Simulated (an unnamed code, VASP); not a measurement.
# Co: VASP beside the unnamed code

```
Co
1.0
     2.77060    0.00000    0.00000
     0.00000    2.77060    0.00000
     0.00000    0.00000    2.77060
Co
2
Direct
  0.00000 0.00000 0.00000
  0.50000 0.50000 0.50000
```

Alike in both runs: task single point; functional LDA; k mesh 13 × 13 × 13; occupations fermi-dirac, width 0.05 eV; collinear spin.

```csv
,VASP,unnamed code
version,VASP 6.6.1,unnamed code
potentials or method,"VASP PAW LDA potentials, release 64 (Co), cutoff 520 eV","plane waves (420 eV) with PAW, scalar-relativistic"
valence electrons in the cell,18,34
```

The unnamed code gave:

| Property | Result |
| --- | --- |
| pressure (GPa) | -9.7 |
| net moment per atom (μB) | 1.68 |
| size of the moment on the site where the two differ most (μB) | 1.72 |

Task: What did VASP give for the same quantities?

Result: Pressure (GPa): -10.8; net moment per atom (μB): 1.64; size of the moment on the site where the two differ most (μB): 1.64.

LDA's correlation is that of Perdew and Zunger in VASP and of Perdew and Wang (1992) in the unnamed code. Site moments also hang on the region over which each program counts them. VASP's potentials hold 18 valence electrons a cell and the unnamed code's 34, so a difference there can come from the potentials and not from the codes.
